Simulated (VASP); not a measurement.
# ZnF2: single point with r2SCAN

Crystal: ZnF2.

```xyz
6
Lattice="4.5402 0.0000 0.0000 0.0000 4.6820 0.0000 0.0000 0.0000 3.0958" Properties=species:S:1:pos:R:3 pbc="T T T"
Zn    0.0000    0.0000    0.0000
Zn    2.2701    2.3410    1.5479
F     1.2592    1.5304    0.0000
F     1.0109    3.8714    1.5479
F     3.2810    3.1515    0.0000
F     3.5293    0.8106    1.5479
```

```
Program             : VASP 6.6.1
Task                : single point
Functional          : r2SCAN
Potentials or basis : VASP PAW PBE potentials, release 64 (Zn, F)
Cutoff              : 520 eV
k mesh              : 4 × 4 × 6
Occupations         : gaussian, width 0.1 eV
Spin                : no spin polarisation
```

```yaml
Pressure: 6.2 GPa
Largest_force: 0.017 eV/Å
Band_gap_on_the_k_mesh: 4.26 eV, direct
```

Forces on the atoms (eV/Å):
```
Zn   0.000  0.000  0.000
Zn   0.000  0.000  0.000
F   -0.016  0.005  0.000
F    0.016  0.005  0.000
F    0.016 -0.005  0.000
F   -0.016 -0.005  0.000
```

Stress tensor (GPa, compression positive):
```
6.09 0.00 0.00
0.00 6.04 0.00
0.00 0.00 6.38
```

Levels at points of the mesh, in eV from the valence-band top:
```csv
k point,band 24,band 25,band 26,band 27,band 28,band 29
"(0.00, 0.00, 0.00)",-0.45,-0.45,0.00,4.26,10.36,10.41
"(0.50, 0.00, 0.00)",-0.69,-0.57,-0.57,6.97,6.97,10.92
"(0.00, 0.50, 0.00)",-0.77,-0.55,-0.55,6.96,6.96,11.95
"(0.50, 0.50, 0.00)",-1.29,-0.48,-0.48,8.06,8.06,9.90
"(0.00, 0.00, 0.50)",-1.29,-1.28,-1.28,9.28,9.28,12.97
"(0.50, 0.00, 0.50)",-1.64,-0.13,-0.13,9.88,9.88,11.34
"(0.00, 0.50, 0.50)",-1.43,-0.11,-0.11,9.94,9.94,11.13
"(0.50, 0.50, 0.50)",-1.34,-0.82,-0.82,9.23,9.23,12.25
```

Run time: 4.6 min on 1 thread of AMD EPYC 7R43 64-Core Processor (Zen 3), on a shared host, peak memory 0.18 GiB.

Caveat: the PAW data sets were made with another functional, which shifts forces and pressure a little. r2SCAN opens gaps a little over a GGA but as a rule still falls short of measured ones.
